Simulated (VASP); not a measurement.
# Al16AsN15 (a cell with a defect) in VASP: single point with PBE

Aim: the single point of Al16AsN15 (a cell with a defect) with PBE.

All numbers are computed with VASP 6.6.1; they aren't measurements. Logs are shortened: lines on timing, memory, paths and dates and some standing lists are left out, and cuts for length are marked.

## (1) The cell of the first run

The cell holds a defect, 32 atoms: a = 6.260 Å, b = 6.260 Å, c = 10.036 Å, α = 90.00°, β = 90.00°, γ = 120.00°.

## (2) Single point, PBE, collinear spin

INCAR reads:

```
  PREC = Accurate
  ENCUT = 520
  EDIFF = 1E-6
  ISMEAR = -1
  SIGMA = 0.01
  LREAL = Auto
  LASPH = T
  NELM = 200
  ALGO = Normal
  ISIF = 2
  LWAVE = F
  LCHARG = F
  ISPIN = 2
  MAGMOM = 0 0.01 0 0 0 0.02 0 0 0 0.02 0 0 0 0.02 0.01 0 0.04 0.03 0 0 0.04 0 0 0.03 0.04 0 0 0.03 0 0.02 0.03 0
  LORBIT = 11
  NUPDOWN = 1.0
  GGA = PE
  NELECT = 129.0
  NBANDS = 90
  GGA_COMPAT = F
```

KPOINTS reads:

```
Automatic mesh
0
Gamma
  1 1 1
```

POSCAR reads:

```
Al16AsN15
1.0
    6.2604124029      0.0000000578      0.0000000000
   -3.1302062515      5.4216761502      0.0000000000
    0.0000000000      0.0000000000     10.0361163407
Al N As
16 15 1
Direct
    0.3338163055      0.1656061950      0.2480440274
    0.1663699156      0.3324049668      0.4943764099
    0.3302252959      0.1685888087      0.7537002689
    0.1656179387      0.3331974837      1.0021624280
    0.3342971429      0.6674486459      0.2471557921
    0.2229590997      0.8612800594      0.5147085869
    0.3307148259      0.6632605023      0.7534009796
    0.1696020102      0.8352304274      0.9924402908
    0.8316522052      0.1647122984      0.2470279880
    0.6379347318      0.2760973234      0.5146778975
    0.8354287346      0.1681268594      0.7533883291
    0.6637557520      0.3293765371      0.9924628825
    0.8337343484      0.6657665623      0.2166585164
    0.6370397023      0.8617708991      0.5139784881
    0.8321237129      0.6668435286      0.7470389778
    0.6638341736      0.8350585341      0.9928399292
    0.3288323014      0.1707639349      0.4347666250
    0.1674937700      0.3316741062      0.1879764714
    0.3285277840      0.1703066894      0.9395952354
    0.1663416692      0.3321865137      0.6875863782
    0.3274071623      0.6593307104      0.4328937035
    0.1768473877      0.8362470581      0.1781651758
    0.3283910820      0.6619474019      0.9393064209
    0.1700298986      0.8344079716      0.7043095989
    0.8394249242      0.1710697426      0.4327568773
    0.6632766067      0.3227776549      0.1781410279
    0.8366141252      0.1703067752      0.9392666627
    0.6646353536      0.3290295255      0.7042404774
    0.6636208563      0.8351145773      0.1785168875
    0.8310824078      0.6677928552      0.9405309501
    0.6646051786      0.8340260500      0.7025804501
    0.8319699427      0.6671882693      0.4416644391
```

Potentials or basis: VASP PAW PBE potentials, release 64 (Al, N, As).

The run is started by

```bash
> cat potpaw_PBE.64/Al/POTCAR potpaw_PBE.64/N/POTCAR potpaw_PBE.64/As/POTCAR > POTCAR
> mpirun -np 1 vasp_gam > vasp.out
```

OUTCAR:

```text
PREC = Accurate
   ENCUT = 520
   EDIFF = 1E-6
   ISMEAR = -1
   LREAL = Auto
   LASPH = T
   NELM = 200
   ISIF = 2
   ISPIN = 2
   LORBIT = 11
   NUPDOWN = 1.0
   GGA = PE
   NELECT = 129.0

 ion  position               nearest neighbor table
   1  0.334  0.166  0.248-  17 1.87  18 1.90  22 1.92  26 1.92   2 3.07   4 3.07   9 3.12   5 3.12
                            12 3.13   8 3.13   5 3.14   9 3.14  13 3.15  13 3.15  10 3.15   6 3.15
   2  0.166  0.332  0.494-  17 1.86  21 1.88  25 1.88  20 1.94   1 3.07   9 3.08   5 3.08   6 3.15
                            10 3.15   3 3.15  14 3.15  14 3.15  10 3.15   6 3.16   7 3.16  11 3.16
   3  0.330  0.169  0.754-  19 1.87  24 1.88  28 1.88  20 1.90   6 2.93  10 2.94   8 3.00  12 3.00
                             4 3.07   7 3.10  11 3.10  15 3.13  15 3.13   2 3.15  11 3.16   7 3.17
   4  0.166  0.333  0.002-  18 1.86  19 1.87  23 1.89  27 1.89   9 3.05   5 3.05   3 3.07   1 3.07
                             7 3.07  11 3.07  16 3.13  12 3.13   8 3.13  16 3.13   8 3.13  12 3.13
   5  0.334  0.667  0.247-  21 1.86  22 1.90  29 1.91  18 1.91   4 3.05   2 3.08   9 3.11  16 3.12
                             1 3.12   8 3.13   1 3.14  13 3.14  13 3.15   9 3.15  14 3.15   6 3.16
   6  0.223  0.861  0.515-  21 1.88  17 1.88  24 1.92  32 2.24  14 2.59  10 2.60   7 2.93   3 2.93
                             2 3.15  15 3.15   1 3.15   2 3.16   5 3.16
   7  0.331  0.663  0.753-  24 1.87  23 1.87  31 1.88  20 1.91   6 2.93  14 2.93   8 3.00  16 3.01
                             4 3.07   3 3.10  11 3.10  15 3.13  15 3.13   2 3.16  11 3.16   3 3.17
   8  0.170  0.835  0.992-  22 1.86  23 1.88  19 1.89  30 1.91  13 2.89   3 3.00   7 3.00  15 3.07
                            12 3.09  16 3.09   5 3.13   1 3.13   4 3.13   4 3.13  16 3.17  12 3.17
   9  0.832  0.165  0.247-  25 1.86  26 1.90  29 1.91  18 1.91   4 3.05   2 3.08   5 3.11  16 3.11
[... 15 lines left out ...]
  17  0.329  0.171  0.435-   2 1.86   1 1.87  10 1.88   6 1.88
  18  0.167  0.332  0.188-   4 1.86   1 1.90   9 1.91   5 1.91
  19  0.329  0.170  0.940-   3 1.87   4 1.87   8 1.89  12 1.89
  20  0.166  0.332  0.688-   3 1.90  11 1.91   7 1.91   2 1.94
  21  0.327  0.659  0.433-   5 1.86   2 1.88   6 1.88  14 1.89
  22  0.177  0.836  0.178-   8 1.86   5 1.90  13 1.90   1 1.92
  23  0.328  0.662  0.939-   7 1.87   8 1.88   4 1.89  16 1.90
  24  0.170  0.834  0.704-   7 1.87   3 1.88  15 1.88   6 1.92
  25  0.839  0.171  0.433-   9 1.86   2 1.88  10 1.88  14 1.89
  26  0.663  0.323  0.178-  12 1.86  13 1.90   9 1.90   1 1.92
  27  0.837  0.170  0.939-  11 1.87  12 1.88   4 1.89  16 1.90
  28  0.665  0.329  0.704-  11 1.87   3 1.88  15 1.88  10 1.92
  29  0.664  0.835  0.179-  16 1.86  13 1.88   5 1.91   9 1.91
  30  0.831  0.668  0.941-  16 1.89  12 1.91   8 1.91  15 1.94
  31  0.665  0.834  0.703-  15 1.87   7 1.88  11 1.88  14 1.92
  32  0.832  0.667  0.442-  14 2.23   6 2.24  10 2.24  13 2.26  15 3.06

  LATTYP: Found a hexagonal cell.
 ALAT       =     6.2604124029
 C/A-ratio  =     1.6031078617

  Lattice vectors:

 A1 = (   6.2604124029,   0.0000000578,   0.0000000000)
 A2 = (  -3.1302062515,   5.4216761502,   0.0000000000)
 A3 = (   0.0000000000,   0.0000000000,  10.0361163407)

Analysis of symmetry for initial positions (statically):
=====================================================================
 Subroutine PRICEL returns:
 Original cell was already a primitive cell.

 Routine SETGRP: Setting up the symmetry group for a
 hexagonal supercell.

 Subroutine GETGRP returns: Found  1 space group operations
 (whereof  1 operations were pure point group operations)
 out of a pool of 24 trial point group operations.

The static configuration has the point symmetry C_1 .

Analysis of symmetry for dynamics (positions and initial velocities):
=====================================================================
 Subroutine PRICEL returns:
 Original cell was already a primitive cell.

 Routine SETGRP: Setting up the symmetry group for a
 hexagonal supercell.

 Subroutine GETGRP returns: Found  1 space group operations
 (whereof  1 operations were pure point group operations)
 out of a pool of 24 trial point group operations.

The dynamic configuration has the point symmetry C_1 .

Analysis of structural, dynamic, and magnetic symmetry:
=====================================================================
 Subroutine PRICEL returns:
 Original cell was already a primitive cell.

 Routine SETGRP: Setting up the symmetry group for a
 hexagonal supercell.

 Subroutine GETGRP returns: Found  1 space group operations
 (whereof  1 operations were pure point group operations)
 out of a pool of 24 trial point group operations.

The overall configuration has the point symmetry C_1 .

 Subroutine INISYM returns: Found  1 space group operations
 (whereof  1 operations are pure point group operations),
[... 107 lines left out ...]
 ===========================================

 Found      1 irreducible k-points:

 Following reciprocal coordinates:
            Coordinates               Weight
  0.000000  0.000000  0.000000      1.000000
   k-points           NKPTS =      1   k-points in BZ     NKDIM =      1   number of bands    NBANDS=     90
   number of dos      NEDOS =    301   number of ions     NIONS =     32
   total plane-waves  NPLWV = 184320
   dimension x,y,z NGX =    48 NGY =   48 NGZ =   80
   dimension x,y,z NGXF=    96 NGYF=   96 NGZF=  160
   ions per type =              16  15   1
   NGX,Y,Z   is equivalent  to a cutoff of  12.75, 12.75, 13.25 a.u.
   NGXF,Y,Z  is equivalent  to a cutoff of  25.49, 25.49, 26.50 a.u.
 SYSTEM =  unknown system
   PREC   = accura    normal or accurate (medium, high low for compatibility)
   ISTART =      0    job   : 0-new  1-cont  2-samecut
   ICHARG =      2    charge: 1-file 2-atom 10-const
   ISPIN  =      2    spin polarized calculation?
   LNONCOLLINEAR =      F non collinear calculations
   LSORBIT =      F    spin-orbit coupling
   LASPH  =      T    aspherical Exc in radial PAW
   ENCUT  =  520.0 eV  38.22 Ry    6.18 a.u.  11.64 11.64 18.66*2*pi/ulx,y,z
   NELM   =    200;   NELMIN=  2; NELMDL= -5     # of ELM steps
   EDIFF  = 0.1E-05   stopping-criterion for ELM
   LREAL  =      T    real-space projection
   EDIFFG = 0.1E-04   stopping-criterion for IOM
   NSW    =      0    number of steps for IOM
[... 5 lines left out ...]
   TEBEG  =    0.0;   TEEND  =   0.0 temperature during run
   PSTRESS=    0.0 pullay stress
   NELECT =     129.0000    total number of electrons
   NUPDOWN=       1.0000    fix difference up-down
   EMIN   =  10.00;   EMAX   =-10.00  energy-range for DOS
   EFERMI =   0.00;   METHOD = LEGACY
   ISMEAR =    -1;   SIGMA  =   0.01  broadening in eV -4-tet -1-fermi 0-gaus
   EFERMI_NEDOS =   21; number of points for ismear=-14 and -15
   IALGO  =     38    algorithm
   IMIX   =      4    mixing-type and parameters
     AMIX     =   0.40;   BMIX     =  1.00
     AMIX_MAG =   1.60;   BMIX_MAG =  1.00
  volume/ion in A,a.u.               =      10.65        71.84
  Fermi-wavevector in a.u.,A,eV,Ry     =   1.184415  2.238220 19.086791  1.402840
  Thomas-Fermi vector in A             =   2.320630
   LORBIT       =     11    0 simple, 1 ext, 2 COOP (PROOUT), +10 PAW based schemes
   GGA     = PE    functional components
   LHFCALC =     F    Hartree Fock is set to
   AEXX    =    0.0000 exact exchange contribution
   IVDW    =     0    specifies the selected vdW correction
   LEPSILON=     F    determine dielectric tensor
   LRPA    =     F    only Hartree local field effects (RPA)
 spin polarized calculation
  energy-cutoff  :      520.00
  volume of cell :      340.65
 maximum number of plane-waves:      4582
 NGX is ok and might be reduce to    48

 number of electron     128.9999995 magnetization       0.9999814

 Free energy of the ion-electron system (eV)
  ---------------------------------------------------
  ext. energy  EPLUGINS =         0.00000000
  ---------------------------------------------------
  free energy    TOTEN  =      -208.14815547 eV

  energy without entropy =     -208.14815547  energy(sigma->0) =     -208.14815547

 E-fermi :   8.6540     XC(G=0): -10.9325

 val. band max:        8.7611547490   @ k =   0.0000   0.0000   0.0000
 cond. band min:       9.9036096192   @ k =   0.0000   0.0000   0.0000
 fundamental gap:      1.1424548702
 Fermi energy:         9.0194911296

 spin component 1

 k-point     1 :       0.0000    0.0000    0.0000
  band No.  band energies     occupation
      1      -8.9307      1.00000
      2      -8.0273      1.00000
      3      -7.7740      1.00000
      4      -7.0352      1.00000
      5      -7.0207      1.00000
      6      -6.9412      1.00000
[... 68 lines left out ...]
     75      11.9752      0.00000
     76      12.1126      0.00000
 Fermi energy:         8.6539557657

 spin component 2

 k-point     1 :       0.0000    0.0000    0.0000
  band No.  band energies     occupation
      1      -8.9051      1.00000
      2      -8.0012      1.00000
      3      -7.7144      1.00000
      4      -7.0169      1.00000
      5      -7.0016      1.00000
      6      -6.9222      1.00000
[... 68 lines left out ...]
     75      12.0036      0.00000
     76      12.1260      0.00000
 [bands above 76 left out]

------------------------ aborting loop because EDIFF is reached ----------------------------------------

  FORCE on cell =-STRESS in cart. coord.  units (eV):
  Direction    XX          YY          ZZ          XY          YZ          ZX
  --------------------------------------------------------------------------------------
  -------------------------------------------------------------------------------------
  Total       48.2421362     46.5812143     22.1813539     -1.4848912      0.0663790     -0.1615613
  in kB      226.9002152    219.0882988    104.3269303     -6.9839803      0.3122045     -0.7598814
  external PRESSURE =     183.4384814 kB  Pullay stress =       0.0000000 kB

 VOLUME and BASIS-vectors are now :
 -----------------------------------------------------------------------------
  energy-cutoff  :      520.00
  volume of cell :      340.65
      direct lattice vectors                 reciprocal lattice vectors
     6.260412403  0.000000058  0.000000000     0.159733885  0.092222403  0.000000000
    -3.130206252  5.421676150  0.000000000    -0.000000002  0.184444804  0.000000000
     0.000000000  0.000000000 10.036116341     0.000000000  0.000000000  0.099640136

 POSITION                                       TOTAL-FORCE (eV/Angst)
 -----------------------------------------------------------------------------------
      1.57145      0.89786      2.48940         0.044166     -0.021153     -0.543012
      0.00105      1.80219      4.96162        -0.208510      0.119966     -0.627806
      1.53963      0.91403      7.56422         0.209465     -0.110405     -0.315004
     -0.00614      1.80649      0.02170        -0.098922      0.053615     -0.544564
      0.00359      3.61869      2.48048         0.059200     -0.185279     -0.508009
     -1.30017      4.66958      5.16568        -0.359071     -0.132865     -0.553763
[... 24 lines left out ...]
      1.55003      4.52182      7.05118        -0.346695      0.208298      0.563230
      3.12004      3.61728      4.43260         0.104761     -0.054748      1.024096
 -----------------------------------------------------------------------------------
    total drift:                               -0.004319     -0.000927     -0.002255

  FREE ENERGIE OF THE ION-ELECTRON SYSTEM (eV)
  ---------------------------------------------------
  free  energy   TOTEN  =      -208.1481554729 eV

  energy  without entropy=     -208.1481554729  energy(sigma->0) =     -208.14815547

 total charge

# of ion       s       p       d       tot
------------------------------------------
    1        0.344   0.436   0.000   0.781
    2        0.347   0.454   0.000   0.801
    3        0.348   0.465   0.000   0.813
    4        0.351   0.461   0.000   0.813
    5        0.345   0.440   0.000   0.785
    6        0.364   0.488   0.000   0.853
[... 24 lines left out ...]
   31        1.210   2.692   0.000   3.902
   32        1.166   2.121   0.029   3.316
--------------------------------------------------
tot         24.824  49.992   0.029  74.845

 magnetization (x)

# of ion       s       p       d       tot
------------------------------------------
    1        0.001  -0.000   0.000   0.001
    2        0.013   0.011   0.000   0.024
    3       -0.000  -0.001   0.000  -0.001
    4        0.002   0.003   0.000   0.005
    5        0.001  -0.000   0.000   0.001
    6        0.008   0.027   0.000   0.035
[... 24 lines left out ...]
   31        0.011   0.012   0.000   0.023
   32       -0.000  -0.000  -0.000  -0.001
--------------------------------------------------
tot          0.168   0.217  -0.000   0.385
```

Wall time 2.3 min (1 thread of Intel Xeon 8481C, shared host); peak memory 0.56 GiB.

What came out:

* Free energy: -208.1482 eV
* Largest force: 1.031 eV/Å
* Net moment: 1.00 μB per cell
* Site moments: Al +0.00, +0.02, -0.00, +0.01, +0.04 (each value once); N +0.04, +0.03, +0.00, -0.00, +0.02 (each value once); As -0.00 μB
* Valence electrons inside the program's atomic spheres: Al 0.78, 0.80, 0.81, 0.79, 0.85, 0.82 (each value once); N 3.92, 3.90, 3.91, 3.87, 3.89, 3.88 (each value once); As 3.32

Forces on the atoms (eV/Å):
```
Al   0.044 -0.021 -0.543
Al  -0.209  0.120 -0.628
Al   0.209 -0.110 -0.315
Al  -0.099  0.054 -0.545
Al   0.059 -0.185 -0.508
Al  -0.359 -0.133 -0.554
Al   0.104  0.015 -0.307
Al  -0.078  0.094 -0.397
Al   0.181  0.042 -0.501
Al  -0.054  0.384 -0.556
Al   0.044 -0.112 -0.311
Al  -0.135  0.022 -0.398
Al   0.159 -0.098 -0.732
Al   0.189 -0.118 -0.610
Al   0.132 -0.078 -0.327
Al  -0.160  0.078 -0.411
N    0.277 -0.180  0.462
N   -0.141  0.069  0.502
N    0.136 -0.070  0.318
N   -0.152  0.096  0.102
N    0.145  0.085  0.666
N   -0.293  0.043  0.430
N    0.209 -0.122  0.362
N    0.058  0.190  0.397
N   -0.006 -0.146  0.668
N   -0.180  0.209  0.435
N    0.229 -0.111  0.372
N   -0.149 -0.151  0.402
N   -0.111  0.083  0.392
N    0.191 -0.101  0.546
N   -0.347  0.208  0.563
As   0.105 -0.055  1.024
```

Caveat: the k points lie up to 1.16 Å⁻¹ apart, too coarse for converged energies, forces and pressures; the cell carries a net charge on a neutralising background, which shifts energy and pressure; the cell is charged against a uniform background, so pressure and absolute levels hang on convention; the total moment is fixed, so each spin has its own Fermi level and the state may be an excited one.
